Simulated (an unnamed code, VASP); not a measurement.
# Si4PI: VASP beside the unnamed code

INCAR

```
ALGO = Normal
EDIFF = 1E-6
EDIFFG = -0.04
ENCUT = 600
GGA = PE
IBRION = 2
ISIF = 3
ISMEAR = 0
LASPH = True
LCHARG = False
LREAL = False
LWAVE = False
NELM = 60
NSW = 90
PREC = Accurate
SIGMA = 0.1
```

The input KPOINTS:

```
k-points
0
Gamma
  4 4 4
```

File POSCAR:

```
Si4PI
1.0
    0.0000000000      4.0485360000      4.0485360000
    4.0485360000      0.0000000000      4.0485360000
    4.0485360000      4.0485360000      0.0000000000
Si P I
4 1 1
Direct
    0.8780933100      0.8780933100      0.8780933100
    0.8780933100      0.8780933100      0.3657200600
    0.8780933100      0.3657200600      0.8780933100
    0.3657200600      0.8780933100      0.8780933100
    0.5000000000      0.5000000000      0.5000000000
    0.2500000000      0.2500000000      0.2500000000
```

Input for the unnamed code:

```yaml
crystal:
  lattice:
    - [0.0, 4.048536, 4.048536]
    - [4.048536, 0.0, 4.048536]
    - [4.048536, 4.048536, 0.0]
  atoms:
    - { symbol: Si, position: [0.87809331, 0.87809331, 0.87809331] }
    - { symbol: Si, position: [0.87809331, 0.87809331, 0.36572006] }
    - { symbol: Si, position: [0.87809331, 0.36572006, 0.87809331] }
    - { symbol: Si, position: [0.36572006, 0.87809331, 0.87809331] }
    - { symbol: P, position: [0.5, 0.5, 0.5] }
    - { symbol: I, position: [0.25, 0.25, 0.25] }
basis:
  ecutwfc: 420
kpoints:
  mp_grid: { grid: [4, 4, 4] }
hamiltonian:
  xc: pbe
scf:
  occupations: { method: gaussian, width: 0.1 }
  lower_state_search: "off"
output:
  forces: true
  stress: true
  eigenvalues: true
relax:
  adjacent_minimum: "off"
  f_tol: 0.04
  max_steps: 70
  cell: { stress_tol: 0.4 }
```

Alike in both runs: task relaxation of cell and atoms; functional PBE; k mesh 4 × 4 × 4; occupations gaussian, width 0.1 eV; no spin polarisation.

```csv
,VASP,unnamed code
version,VASP 6.6.1,unnamed code
potentials or method,"VASP PAW PBE potentials, release 64 (Si, P, I)","scalar-relativistic, plane waves, PAW"
plane-wave cutoff (eV),600,420
valence electrons in the cell,28,38
```

|  | VASP | unnamed code | unnamed code less VASP |
| --- | --- | --- | --- |
| gap on the k mesh at the Fermi level, each at its own relaxed structure (eV) | none | none | - |
| relaxed volume (Å³/atom) | 18.08 | 18.20 | +0.123 |
| relaxed length of the cell vector where the two differ most in proportion (Å) | 5.353 | 5.366 | +0.0121 |

A gap of «none» marks a metal or a gap that the smearing closes. VASP's potentials hold 28 valence electrons a cell and the unnamed code's 38, so a difference there can come from the potentials and not from the codes.

Spin-orbit coupling is off throughout. Noted on VASP's run: the volume moved by over 15 %.

Time and hardware:

- unnamed code: 28 s of wall time on 1 thread of an Arm Neoverse N1, started by `dft run input.yaml --threads 1 --pin off --max-ram 2560MiB --backend cpu --events-out ev --progress --plain --runs-dir out`.

Each time is that of a single run on a shared host, so it is rough. The unnamed code's time covers its whole relaxation, of 5 steps. The unnamed code was a development build.
